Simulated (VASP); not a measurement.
# AlNi3 (R-3m) in VASP: a series of runs, part 2 of 2

VASP 6.6.1. Earlier steps stand in the parts before.

### 3 Single point, PBEsol (11.48 Å³/atom)

Contents of INCAR:

```
SYSTEM = AlNi3
  PREC = Accurate
  ENCUT = 520
  EDIFF = 1E-6
  ISMEAR = 0
  SIGMA = 0.15
  LREAL = .FALSE.
  LASPH = .TRUE.
  NELM = 60
  ALGO = Fast
  ISIF = 2
  LWAVE = .FALSE.
  LCHARG = .FALSE.
  GGA = PS
  NBANDS = 24
```

Contents of KPOINTS:

```
regular mesh
0
G
  14 14 14
  0 0 0
```

Contents of POSCAR:

```
AlNi3
1.0
   -0.3350364104      2.6851235392      2.6851235392
    2.6851235392     -0.3350364104      2.6851235392
    2.6851235392      2.6851235392     -0.3350364104
Al Ni
1 3
Direct
    0.5000000000      0.5000000000      0.5000000000
    0.2500000000      0.2500000000      0.2500000000
    0.0000000000      0.0000000000      0.0000000000
    0.7500000000      0.7500000000      0.7500000000
```

Potentials or basis: VASP PAW PBE potentials, release 64 (Al, Ni).

On the command line:

```bash
$ cat potpaw_PBE.64/Al/POTCAR potpaw_PBE.64/Ni/POTCAR > POTCAR
$ mpirun -np 1 vasp_std > vasp.out
```

OUTCAR:

```text
SYSTEM = AlNi3
   PREC = Accurate
   ENCUT = 520
   EDIFF = 1E-6
   ISMEAR = 0
   LREAL = .FALSE.
   LASPH = .TRUE.
   NELM = 60
   ISIF = 2
   GGA = PS

 ion  position               nearest neighbor table
   1  0.500  0.500  0.500-   2 2.18   4 2.18   2 2.57   2 2.57   2 2.57   4 2.57   4 2.57   4 2.57
                             3 2.86   3 2.86   3 2.86   3 2.86   3 2.86   3 2.86
   2  0.250  0.250  0.250-   1 2.18   3 2.18   3 2.57   3 2.57   3 2.57   1 2.57   1 2.57   1 2.57
                             4 2.86   4 2.86   4 2.86   4 2.86   4 2.86   4 2.86
   3  0.000  0.000  0.000-   2 2.18   4 2.18   4 2.57   4 2.57   4 2.57   2 2.57   2 2.57   2 2.57
                             1 2.86   1 2.86   1 2.86   1 2.86   1 2.86   1 2.86
   4  0.750  0.750  0.750-   1 2.18   3 2.18   1 2.57   1 2.57   1 2.57   3 2.57   3 2.57   3 2.57
                             2 2.86   2 2.86   2 2.86   2 2.86   2 2.86   2 2.86

  LATTYP: Found a trigonal (rhomboedric) cell.
 ALAT       =     3.8120894845
 COS(alpha) =     0.3723266135

  Lattice vectors:

 A1 = (  -0.3350364104,   2.6851235392,   2.6851235392)
 A2 = (   2.6851235392,  -0.3350364104,   2.6851235392)
 A3 = (   2.6851235392,   2.6851235392,  -0.3350364104)

Analysis of symmetry for initial positions (statically):
=====================================================================
 Subroutine PRICEL returns:
 Original cell was already a primitive cell.

 Routine SETGRP: Setting up the symmetry group for a
 trigonal (rhombohedral) supercell.

 Subroutine GETGRP returns: Found 12 space group operations
 (whereof 12 operations were pure point group operations)
 out of a pool of 12 trial point group operations.

The static configuration has the point symmetry D_3d.

Analysis of symmetry for dynamics (positions and initial velocities):
=====================================================================
 Subroutine PRICEL returns:
 Original cell was already a primitive cell.

 Routine SETGRP: Setting up the symmetry group for a
 trigonal (rhombohedral) supercell.

 Subroutine GETGRP returns: Found 12 space group operations
 (whereof 12 operations were pure point group operations)
 out of a pool of 12 trial point group operations.

The dynamic configuration has the point symmetry D_3d.

 Subroutine INISYM returns: Found 12 space group operations
 (whereof 12 operations are pure point group operations),
 and found     1 'primitive' translations

----------------------------------------------------------------------------------------

                                     Primitive cell

  volume of cell :      45.9280

  direct lattice vectors                    reciprocal lattice vectors
    -0.335036410  2.685123539  2.685123539    -0.154538387  0.176569904  0.176569904
     2.685123539 -0.335036410  2.685123539     0.176569904 -0.154538387  0.176569904
     2.685123539  2.685123539 -0.335036410     0.176569904  0.176569904 -0.154538387

  length of vectors
     3.812089484  3.812089484  3.812089484     0.293659625  0.293659625  0.293659625

  position of ions in fractional coordinates (direct lattice)
     0.500000000  0.500000000  0.500000000
     0.250000000  0.250000000  0.250000000
     0.000000000  0.000000000  0.000000000
     0.750000000  0.750000000  0.750000000
[... 31 lines left out ...]

 Found    288 irreducible k-points:

 Following reciprocal coordinates:
            Coordinates               Weight
  0.000000  0.000000  0.000000      1.000000
  0.071429 -0.000000 -0.000000      6.000000
  0.142857  0.000000 -0.000000      6.000000
  0.214286  0.000000 -0.000000      6.000000
  0.285714  0.000000  0.000000      6.000000
  0.357143 -0.000000 -0.000000      6.000000
[... 16 lines left out ...]
  0.214286  0.142857 -0.000000     12.000000
  0.285714  0.142857 -0.000000     12.000000
 [... further k-points ...]
   k-points           NKPTS =    288   k-points in BZ     NKDIM =    288   number of bands    NBANDS=     24
   number of dos      NEDOS =    301   number of ions     NIONS =      4
   total plane-waves  NPLWV =  21952
   dimension x,y,z NGX =    28 NGY =   28 NGZ =   28
   dimension x,y,z NGXF=    56 NGYF=   56 NGZF=   56
   ions per type =               1   3
   NGX,Y,Z   is equivalent  to a cutoff of  12.21, 12.21, 12.21 a.u.
   NGXF,Y,Z  is equivalent  to a cutoff of  24.42, 24.42, 24.42 a.u.
 SYSTEM =  AlNi3
   PREC   = accura    normal or accurate (medium, high low for compatibility)
   ISTART =      0    job   : 0-new  1-cont  2-samecut
   ICHARG =      2    charge: 1-file 2-atom 10-const
   ISPIN  =      1    spin polarized calculation?
   LNONCOLLINEAR =      F non collinear calculations
   LSORBIT =      F    spin-orbit coupling
   LASPH  =      T    aspherical Exc in radial PAW
   ENCUT  =  520.0 eV  38.22 Ry    6.18 a.u.   7.09  7.09  7.09*2*pi/ulx,y,z
   NELM   =     60;   NELMIN=  2; NELMDL= -5     # of ELM steps
   EDIFF  = 0.1E-05   stopping-criterion for ELM
   LREAL  =      F    real-space projection
   EDIFFG = 0.1E-04   stopping-criterion for IOM
   NSW    =      0    number of steps for IOM
   IBRION =     -1    ionic relax: 0-MD 1-quasi-New 2-CG
   NFREE  =      0    steps in history (QN), initial steepest desc. (CG)
   ISIF   =      2    stress and relaxation
   ISYM   =      2    0-nonsym 1-usesym 2-fastsym
   POTIM  = 0.5000    time-step for ionic-motion
   TEBEG  =    0.0;   TEEND  =   0.0 temperature during run
   PSTRESS=    0.0 pullay stress
   NELECT =      33.0000    total number of electrons
   NUPDOWN=      -1.0000    fix difference up-down
   EMIN   =  10.00;   EMAX   =-10.00  energy-range for DOS
   EFERMI =   0.00;   METHOD = LEGACY
   ISMEAR =     0;   SIGMA  =   0.15  broadening in eV -4-tet -1-fermi 0-gaus
   EFERMI_NEDOS =   21; number of points for ismear=-14 and -15
   IALGO  =     68    algorithm
   IMIX   =      4    mixing-type and parameters
     AMIX     =   0.40;   BMIX     =  1.00
     AMIX_MAG =   1.60;   BMIX_MAG =  1.00
  volume/ion in A,a.u.               =      11.48        77.48
  Fermi-wavevector in a.u.,A,eV,Ry     =   1.466291  2.770889 29.252670  2.150011
  Thomas-Fermi vector in A             =   2.582046
   LORBIT       =      0    0 simple, 1 ext, 2 COOP (PROOUT), +10 PAW based schemes
   GGA     = PS    functional components
   LHFCALC =     F    Hartree Fock is set to
   AEXX    =    0.0000 exact exchange contribution
   IVDW    =     0    specifies the selected vdW correction
   LEPSILON=     F    determine dielectric tensor
   LRPA    =     F    only Hartree local field effects (RPA)
 non-spin polarized calculation
 RMM-DIIS sequential band-by-band and
 Gauss-broadening in eV      SIGMA  =   0.15
  energy-cutoff  :      520.00
  volume of cell :       45.93
 maximum number of plane-waves:      1249
   NGX = 15   NGY = 15   NGZ = 15

 number of electron      33.0000024 magnetization

 Free energy of the ion-electron system (eV)
  ---------------------------------------------------
  ext. energy  EPLUGINS =         0.00000000
  ---------------------------------------------------
  free energy    TOTEN  =       -23.00344506 eV

  energy without entropy =      -22.96891248  energy(sigma->0) =      -22.98617877

 E-fermi :   9.2524     XC(G=0): -12.7070

 val. band max:        9.2519011511   @ k =  -0.3571  -0.4286   0.2143
 cond. band min:       9.2528639579   @ k =  -0.4286  -0.4286   0.0714
 fundamental gap:      0.0009628068
 Fermi energy:         9.2524135308

 k-point     1 :       0.0000    0.0000    0.0000
  band No.  band energies     occupation
      1      -0.6684      2.00000
      2       5.7586      2.00000
      3       5.7586      2.00000
      4       5.8008      2.00000
      5       5.8008      2.00000
      6       6.0973      2.00000
[... 637 lines left out ...]
     23      16.9347      0.00000
     24      18.2043      0.00000

 [... further k-points ...]

------------------------ aborting loop because EDIFF is reached ----------------------------------------

  FORCE on cell =-STRESS in cart. coord.  units (eV):
  Direction    XX          YY          ZZ          XY          YZ          ZX
  --------------------------------------------------------------------------------------
  -------------------------------------------------------------------------------------
  Total        0.0192252      0.0192252      0.0192252      6.2100837      6.2100837      6.2100837
  in kB        0.6706613      0.6706613      0.6706613    216.6359374    216.6359374    216.6359374
  external PRESSURE =       0.6706613 kB  Pullay stress =       0.0000000 kB

 VOLUME and BASIS-vectors are now :
 -----------------------------------------------------------------------------
  energy-cutoff  :      520.00
  volume of cell :       45.93
      direct lattice vectors                 reciprocal lattice vectors
    -0.335036410  2.685123539  2.685123539    -0.154538387  0.176569904  0.176569904
     2.685123539 -0.335036410  2.685123539     0.176569904 -0.154538387  0.176569904
     2.685123539  2.685123539 -0.335036410     0.176569904  0.176569904 -0.154538387

 POSITION                                       TOTAL-FORCE (eV/Angst)
 -----------------------------------------------------------------------------------
      2.51761      2.51761      2.51761         0.000000     -0.000000      0.000000
      1.25880      1.25880      1.25880         0.154900      0.154900      0.154900
      0.00000      0.00000      0.00000        -0.000000      0.000000      0.000000
      3.77641      3.77641      3.77641        -0.154900     -0.154900     -0.154900
 -----------------------------------------------------------------------------------
    total drift:                                0.000000     -0.000000      0.000000

  FREE ENERGIE OF THE ION-ELECTRON SYSTEM (eV)
  ---------------------------------------------------
  free  energy   TOTEN  =       -23.0034450564 eV

  energy  without entropy=      -22.9689124823  energy(sigma->0) =      -22.98617877
```

Run time: 3.7 min. Hardware: 1 thread of Oxide Virtual Turin-like, shared host; peak memory 0.33 GiB.

Results:

```yaml
Free_energy: -23.0034 eV
Pressure: 0.1 GPa
Largest_force: 0.268 eV/Å
Band_gap_on_the_k_mesh: zero (an odd number of electrons rules out a gap without spin polarisation)
```

Forces on the atoms (eV/Å):
```
Al   0.000  0.000  0.000
Ni   0.155  0.155  0.155
Ni   0.000  0.000  0.000
Ni  -0.155 -0.155 -0.155
```

Stress tensor (GPa, compression positive):
```
 0.07 21.66 21.66
21.66  0.07 21.66
21.66 21.66  0.07
```

Levels at points of the mesh, in eV from the Fermi level:
```tsv
k point	band 14	band 15	band 16	band 17	band 18	band 19
(0.00, 0.00, 0.00)	-0.62	-0.36	-0.36	4.62	4.62	4.92
(0.50, 0.00, 0.00)	-0.65	-0.40	-0.35	-0.12	4.23	4.45
(0.50, 0.50, 0.00)	-0.58	-0.50	-0.38	-0.14	-0.13	0.00
(0.50, 0.50, 0.50)	-0.89	-0.33	-0.33	-0.13	3.29	3.29
```

Caveat: the PAW data sets were made with another functional, which shifts forces and pressure a little. Spin polarisation is off, so any magnetic state and its effect on volume and gap are missing.

### 4 Single point, PBEsol (11.48 Å³/atom)

Contents of INCAR:

```
PREC = Accurate
ENCUT = 520
EDIFF = 1E-6
ISMEAR = 0
SIGMA = 0.15
LREAL = F
LASPH = T
NELM = 80
ALGO = Fast
ISIF = 2
LWAVE = F
LCHARG = F
GGA = PS
NBANDS = 24
```

Contents of KPOINTS:

```
Automatic mesh
0
Gamma
  14 14 14
```

Contents of POSCAR:

```
AlNi3
1.0
    0.2108564299      2.9516245835      2.9516245835
    2.9516245835      0.2108564299      2.9516245835
    2.9516245835      2.9516245835      0.2108564299
Al Ni
1 3
Direct
    0.5000000000      0.5000000000      0.5000000000
    0.2500000000      0.2500000000      0.2500000000
    0.0000000000      0.0000000000      0.0000000000
    0.7500000000      0.7500000000      0.7500000000
```

On the command line:

```bash
$ cat potpaw_PBE.64/Al/POTCAR potpaw_PBE.64/Ni/POTCAR > POTCAR
$ mpirun -np 1 vasp_std > vasp.out
```

Run time: 4.1 min. Hardware: 1 thread of Oxide Virtual Turin-like, shared host; peak memory 0.35 GiB.

It converged, with:

- Free energy: -23.7726 eV
- Pressure: -6.0 GPa
- Largest force: 0.072 eV/Å
- Band gap on the k mesh: zero (an odd number of electrons rules out a gap without spin polarisation)

Forces on the atoms (eV/Å):
```
Al   0.000  0.000  0.000
Ni  -0.041 -0.041 -0.041
Ni   0.000  0.000  0.000
Ni   0.041  0.041  0.041
```

Stress tensor (GPa, compression positive):
```
-6.03 -7.59 -7.59
-7.59 -6.03 -7.59
-7.59 -7.59 -6.03
```

Levels at points of the mesh, in eV from the Fermi level:
| k point | band 14 | band 15 | band 16 | band 17 | band 18 | band 19 |
| --- | --- | --- | --- | --- | --- | --- |
| (0.00, 0.00, 0.00) | -0.56 | -0.41 | -0.41 | 3.96 | 4.76 | 5.84 |
| (0.50, 0.00, 0.00) | -0.52 | -0.48 | -0.40 | -0.13 | 3.66 | 4.13 |
| (0.50, 0.50, 0.00) | -0.58 | -0.58 | -0.47 | -0.28 | -0.25 | -0.05 |
| (0.50, 0.50, 0.50) | -0.52 | -0.41 | -0.41 | -0.15 | 4.87 | 4.87 |

Caveat: the cell stands under tension; the PAW data sets were made with another functional, which shifts forces and pressure a little.

### 5 Overview

| cell | further INCAR settings | gap on the mesh (eV) | pressure (GPa) | largest force (eV/Å) |
| --- | --- | --- | --- | --- |
| a = 4.301 Å, angles 52.2°, 4 atoms | ALGO = Fast; EDIFF = 1e-07; NBANDS = 24 | none | -2.8 | 0.08 |
| a = 3.812 Å, angles 68.1°, 4 atoms | ALGO = Fast; EDIFF = 1e-06; NBANDS = 24 | none | 0.1 | 0.27 |
| a = 4.180 Å, angles 55.3°, 4 atoms | ALGO = Fast; EDIFF = 1e-06; NBANDS = 24 | none | -6.0 | 0.07 |

Alike in all rows: task single point; level PBEsol; potentials or basis VASP PAW PBE potentials, release 64 (Al, Ni); no spin polarisation; k mesh 14 × 14 × 14; cutoff (eV) 520; smearing gaussian 0.15 eV.

Caveats: the PAW data sets were made with another functional, which shifts forces and pressure a little; the cell stands under tension (at least some runs).

Total energies depend on the potentials used, so only differences within one code and one set of settings carry meaning.
